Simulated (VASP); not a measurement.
# Be3Ru (P1) in VASP: single point with LDA

Aim: the single point of Be3Ru with LDA.

All numbers are computed with VASP 6.6.1; they aren't measurements. Logs are shortened: lines on timing, memory, paths and dates and some standing lists are left out, and cuts for length are marked.

### Step 1. The cell of the first run

The typed cell holds 8 atoms: a = 4.691 Å, b = 4.834 Å, c = 3.785 Å, α = 89.84°, β = 90.81°, γ = 120.09°.

### Step 2. Single point, LDA

Contents of POSCAR:

```
Be3Ru
1.0
    4.6909000000     -0.0445200000     -0.0335600000
   -2.3840100000      4.2051100000      0.0067600000
   -0.0263900000     -0.0091000000      3.7853100000
Be Ru
6 2
Direct
    0.1782100000      0.3432500000      0.2347100000
    0.6760400000      0.8561800000      0.2623100000
    0.1616700000      0.8529100000      0.2552400000
    0.8213800000      0.6709900000      0.7471300000
    0.3276300000      0.1857000000      0.7429800000
    0.8218100000      0.1546600000      0.7415100000
    0.3388900000      0.6741800000      0.7505400000
    0.6477600000      0.3459700000      0.2053000000
```

Contents of INCAR.step1:

```
ALGO = Normal ; EDIFF = 1E-6
ENCUT = 420 ; GGA_COMPAT = False
ISIF = 2 ; ISMEAR = -1
LASPH = True ; LCHARG = True
LMAXMIX = 4 ; LORBIT = 11
LREAL = False ; LWAVE = False
NBANDS = 32 ; NEDOS = 2001
NELM = 120 ; PREC = Accurate
SIGMA = 0.1
```

Contents of KPOINTS.step1:

```
k-points
0
Gamma
  4 4 4
```

Contents of INCAR.step2:

```
ALGO = Normal ; EDIFF = 1E-6
ENCUT = 420 ; GGA_COMPAT = False
ICHARG = 11 ; ISIF = 2
ISMEAR = -5 ; LASPH = True
LCHARG = False ; LMAXMIX = 4
LORBIT = 11 ; LREAL = False
LWAVE = False ; NBANDS = 32
NEDOS = 1001 ; NELM = 120
PREC = Accurate ; SIGMA = 0.1
```

Contents of KPOINTS.step2:

```
k-points
0
Gamma
  6 6 6
```

Potentials or basis: VASP PAW LDA potentials, release 64 (Be, Ru_sv).

Started as:

```
> cat potpaw_LDA.64/Be/POTCAR potpaw_LDA.64/Ru_sv/POTCAR > POTCAR
> cp INCAR.step1 INCAR
> cp KPOINTS.step1 KPOINTS
> mpirun -np 1 vasp_std > vasp.out
> cp INCAR.step2 INCAR
> cp KPOINTS.step2 KPOINTS
> mpirun -np 1 vasp_std > vasp.out
```

OUTCAR:

```text
EDIFF = 1E-6
   ENCUT = 420
   ICHARG = 11
   ISIF = 2
   ISMEAR = -5
   LASPH = True
   LORBIT = 11
   LREAL = False
   NELM = 120
   PREC = Accurate

 ion  position               nearest neighbor table
   1  0.178  0.343  0.235-   8 2.20   5 2.26   5 2.29   7 2.30   3 2.33   6 2.35   2 2.36   7 2.39
                             8 2.50
   2  0.676  0.856  0.262-   6 2.20   4 2.28   3 2.29   7 2.32   6 2.34   1 2.36   7 2.36   8 2.41
                             8 2.45
   3  0.162  0.853  0.255-   2 2.29   5 2.31   1 2.33   4 2.34   8 2.34   4 2.35   7 2.37   7 2.42
                             8 2.43
   4  0.821  0.671  0.747-   8 2.21   7 2.27   2 2.28   5 2.33   3 2.34   6 2.34   3 2.35   7 2.42
                             8 2.45
   5  0.328  0.186  0.743-   8 2.16   1 2.26   1 2.29   6 2.30   3 2.31   4 2.33   7 2.34   8 2.43
                             7 2.50
   6  0.822  0.155  0.742-   2 2.20   7 2.29   5 2.30   8 2.33   4 2.34   2 2.34   1 2.35   7 2.47
                             8 2.52
   7  0.339  0.674  0.751-   4 2.27   6 2.29   1 2.30   2 2.32   5 2.34   2 2.36   3 2.37   1 2.39
                             4 2.42   3 2.42   6 2.47   5 2.50
   8  0.648  0.346  0.205-   5 2.16   1 2.20   4 2.21   6 2.33   3 2.34   2 2.41   5 2.43   3 2.43
                             2 2.45   4 2.45   1 2.50   6 2.52

  LATTYP: Found a triclinic cell.
 ALAT       =     4.6912313004
 B/A-ratio  =     1.0304098029
 C/A-ratio  =     0.8069124471
 COS(alpha) =     0.0027454077
 COS(beta)  =     0.0141017700
 COS(gamma) =     0.5014173520

  Lattice vectors:

 A1 = (   4.6909000000,  -0.0445200000,  -0.0335600000)
 A2 = (   2.3840100000,  -4.2051100000,  -0.0067600000)
 A3 = (   0.0263900000,   0.0091000000,  -3.7853100000)

Analysis of symmetry for initial positions (statically):
=====================================================================
 Subroutine PRICEL returns:
 Original cell was already a primitive cell.

 Routine SETGRP: Setting up the symmetry group for a
 triclinic supercell.

 Subroutine GETGRP returns: Found  1 space group operations
 (whereof  1 operations were pure point group operations)
 out of a pool of  2 trial point group operations.

The static configuration has the point symmetry C_1 .

Analysis of symmetry for dynamics (positions and initial velocities):
=====================================================================
 Subroutine PRICEL returns:
 Original cell was already a primitive cell.

 Routine SETGRP: Setting up the symmetry group for a
 triclinic supercell.

 Subroutine GETGRP returns: Found  1 space group operations
 (whereof  1 operations were pure point group operations)
 out of a pool of  2 trial point group operations.

The dynamic configuration has the point symmetry C_1 .

 Subroutine INISYM returns: Found  1 space group operations
 (whereof  1 operations are pure point group operations),
 and found     1 'primitive' translations

----------------------------------------------------------------------------------------

                                     Primitive cell

  volume of cell :      74.2622

  direct lattice vectors                    reciprocal lattice vectors
     4.690900000 -0.044520000 -0.033560000     0.214344762  0.121515960  0.001786473
    -2.384010000  4.205110000  0.006760000     0.002273397  0.239093819  0.000590638
    -0.026390000 -0.009100000  3.785310000     0.001896289  0.000650357  0.264193940

  length of vectors
     4.691231300  4.833890720  3.785412928     0.246400075  0.239105356  0.264201545

  position of ions in fractional coordinates (direct lattice)
     0.178210000  0.343250000  0.234710000
     0.676040000  0.856180000  0.262310000
     0.161670000  0.852910000  0.255240000
     0.821380000  0.670990000  0.747130000
     0.327630000  0.185700000  0.742980000
     0.821810000  0.154660000  0.741510000
     0.338890000  0.674180000  0.750540000
     0.647760000  0.345970000  0.205300000

  ion indices of the primitive-cell ions
   primitive index   ion index
                 1           1
                 2           2
                 3           3
                 4           4
                 5           5
                 6           6
                 7           7
                 8           8

----------------------------------------------------------------------------------------

 KPOINTS: k-points

Automatic generation of k-mesh.
 Grid dimensions read from file:
 generate k-points for:    6    6    6

 Generating k-lattice:

  Cartesian coordinates                     Fractional coordinates (reciprocal lattice)
     0.035724127  0.020252660  0.000297745     0.166666667 -0.000000000 -0.000000000
     0.000378900  0.039848970  0.000098440     0.000000000  0.166666667 -0.000000000
     0.000316048  0.000108393  0.044032323    -0.000000000  0.000000000  0.166666667

  Length of vectors
     0.041066679  0.039850893  0.044033591

  Shift w.r.t. Gamma in fractional coordinates (k-lattice)
     0.000000000  0.000000000  0.000000000

 TETIRR: Found    648 inequivalent tetrahedra from     1296

 Subroutine IBZKPT returns following result:
 ===========================================

 Found    112 irreducible k-points:

 Following reciprocal coordinates:
            Coordinates               Weight
  0.000000  0.000000  0.000000      1.000000
  0.166667 -0.000000 -0.000000      2.000000
  0.333333 -0.000000  0.000000      2.000000
  0.500000 -0.000000 -0.000000      1.000000
  0.000000  0.166667  0.000000      2.000000
  0.166667  0.166667  0.000000      2.000000
[... 16 lines left out ...]
  0.333333 -0.000000  0.166667      2.000000
  0.500000 -0.000000  0.166667      2.000000
 [... further k-points ...]
   k-points           NKPTS =    112   k-points in BZ     NKDIM =    112   number of bands    NBANDS=     32
   number of dos      NEDOS =   1001   number of ions     NIONS =      8
   total plane-waves  NPLWV =  28672
   dimension x,y,z NGX =    32 NGY =   32 NGZ =   28
   dimension x,y,z NGXF=    64 NGYF=   64 NGZF=   56
   ions per type =               6   2
   NGX,Y,Z   is equivalent  to a cutoff of  11.34, 11.01, 12.30 a.u.
   NGXF,Y,Z  is equivalent  to a cutoff of  22.68, 22.01, 24.59 a.u.
 SYSTEM =  unknown system
   PREC   = accura    normal or accurate (medium, high low for compatibility)
   ISTART =      0    job   : 0-new  1-cont  2-samecut
   ICHARG =     11    charge: 1-file 2-atom 10-const
   ISPIN  =      1    spin polarized calculation?
   LNONCOLLINEAR =      F non collinear calculations
   LSORBIT =      F    spin-orbit coupling
   LASPH  =      T    aspherical Exc in radial PAW
   ENCUT  =  420.0 eV  30.87 Ry    5.56 a.u.   7.84  8.08  6.33*2*pi/ulx,y,z
   NELM   =    120;   NELMIN=  2; NELMDL=  0     # of ELM steps
   EDIFF  = 0.1E-05   stopping-criterion for ELM
   LREAL  =      F    real-space projection
   EDIFFG = 0.1E-04   stopping-criterion for IOM
   NSW    =      0    number of steps for IOM
   IBRION =     -1    ionic relax: 0-MD 1-quasi-New 2-CG
   NFREE  =      0    steps in history (QN), initial steepest desc. (CG)
   ISIF   =      2    stress and relaxation
   ISYM   =      2    0-nonsym 1-usesym 2-fastsym
   POTIM  = 0.5000    time-step for ionic-motion
   TEBEG  =    0.0;   TEEND  =   0.0 temperature during run
   PSTRESS=    0.0 pullay stress
   NELECT =      44.0000    total number of electrons
   NUPDOWN=      -1.0000    fix difference up-down
   EMIN   =  10.00;   EMAX   =-10.00  energy-range for DOS
   EFERMI =   0.00;   METHOD = LEGACY
   ISMEAR =    -5;   SIGMA  =   0.10  broadening in eV -4-tet -1-fermi 0-gaus
   EFERMI_NEDOS =   21; number of points for ismear=-14 and -15
   IALGO  =     38    algorithm
   IMIX   =      4    mixing-type and parameters
     AMIX     =   0.40;   BMIX     =  1.00
     AMIX_MAG =   1.60;   BMIX_MAG =  1.00
  volume/ion in A,a.u.               =       9.28        62.64
  Fermi-wavevector in a.u.,A,eV,Ry     =   1.375002  2.598376 25.723572  1.890629
  Thomas-Fermi vector in A             =   2.500377
   LORBIT       =     11    0 simple, 1 ext, 2 COOP (PROOUT), +10 PAW based schemes
   GGA     = CA    functional components
   LHFCALC =     F    Hartree Fock is set to
   AEXX    =    0.0000 exact exchange contribution
   IVDW    =     0    specifies the selected vdW correction
   LEPSILON=     F    determine dielectric tensor
   LRPA    =     F    only Hartree local field effects (RPA)
 non-spin polarized calculation
 Fermi weights with tetrahedron method with Bloechl corrections
  energy-cutoff  :      420.00
  volume of cell :       74.26
 maximum number of plane-waves:      1464

 number of electron      43.9999990 magnetization

 Free energy of the ion-electron system (eV)
  ---------------------------------------------------
  ext. energy  EPLUGINS =         0.00000000
  ---------------------------------------------------
  free energy    TOTEN  =       -48.55987683 eV

  energy without entropy =      -48.55987683  energy(sigma->0) =      -48.55987683

 E-fermi :   9.4984     XC(G=0): -12.0117

 val. band max:        9.5371409016   @ k =  -0.3333  -0.3333   0.3333
 cond. band min:       9.3368774002   @ k =   0.3333   0.3333   0.5000
 fundamental gap:     -0.2002635014
 Fermi energy:         9.4983738258

 k-point     1 :       0.0000    0.0000    0.0000
  band No.  band energies     occupation
      1     -62.5183      2.00000
      2     -62.5061      2.00000
      3     -32.9032      2.00000
      4     -32.8823      2.00000
      5     -32.8439      2.00000
      6     -32.8155      2.00000
[... 829 lines left out ...]
     31      15.9915      0.00000
     32      17.0265      0.00000

 [... further k-points ...]

------------------------ aborting loop because EDIFF is reached ----------------------------------------

  FORCE on cell =-STRESS in cart. coord.  units (eV):
  Direction    XX          YY          ZZ          XY          YZ          ZX
  --------------------------------------------------------------------------------------
  -------------------------------------------------------------------------------------
  Total        0.4271746     -2.6294890     -1.2045478      1.8545128     -0.3053771      0.6174492
  in kB        9.2161254    -56.7302023    -25.9876493     40.0103910     -6.5883914     13.3212268
  external PRESSURE =     -24.5005754 kB  Pullay stress =       0.0000000 kB

 VOLUME and BASIS-vectors are now :
 -----------------------------------------------------------------------------
  energy-cutoff  :      420.00
  volume of cell :       74.26
      direct lattice vectors                 reciprocal lattice vectors
     4.690900000 -0.044520000 -0.033560000     0.214344762  0.121515960  0.001786473
    -2.384010000  4.205110000  0.006760000     0.002273397  0.239093819  0.000590638
    -0.026390000 -0.009100000  3.785310000     0.001896289  0.000650357  0.264193940

 POSITION                                       TOTAL-FORCE (eV/Angst)
 -----------------------------------------------------------------------------------
      0.01146      1.43333      0.88479        -1.131907     -0.187825      0.304477
      1.12317      3.56785      0.97602        -0.134114     -0.054529     -0.450636
     -1.28170      3.57706      0.96650         0.056680     -0.293376     -0.266391
      2.23365      2.77822      2.80509         0.570026      0.479847     -0.552941
      1.07456      0.75954      2.80267        -0.133056     -0.732958     -0.752738
      3.46675      0.60703      2.78031         0.069000      0.680499     -0.172798
     -0.03736      2.81308      2.83421        -1.223760     -0.213909      0.349033
      2.20836      1.42414      0.75772         1.927130      0.322252      1.541994
 -----------------------------------------------------------------------------------
    total drift:                                0.000358     -0.000115      0.008005

  FREE ENERGIE OF THE ION-ELECTRON SYSTEM (eV)
  ---------------------------------------------------
  free  energy   TOTEN  =       -48.5598768260 eV

  energy  without entropy=      -48.5598768260  energy(sigma->0) =      -48.55987683

 total charge

# of ion       s       p       d       tot
------------------------------------------
    1        0.438   0.725   0.000   1.164
    2        0.429   0.716   0.000   1.145
    3        0.424   0.693   0.000   1.117
    4        0.440   0.723   0.000   1.163
    5        0.440   0.733   0.000   1.173
    6        0.428   0.701   0.000   1.129
    7        2.200   6.085   5.541  13.827
    8        2.204   6.087   5.560  13.851
--------------------------------------------------
tot          7.003  16.463  11.101  34.567
```

Wall time 80 s (1 thread of Intel Xeon Platinum 8488C (Sapphire Rapids), shared host); peak memory 0.25 GiB.

What came out:

- Valence electrons inside the program's atomic spheres: Be 1.16, 1.15, 1.12, 1.17, 1.13 (each value once); Ru 13.83, 13.85

Caveat: the k points lie up to 0.42 Å⁻¹ apart.
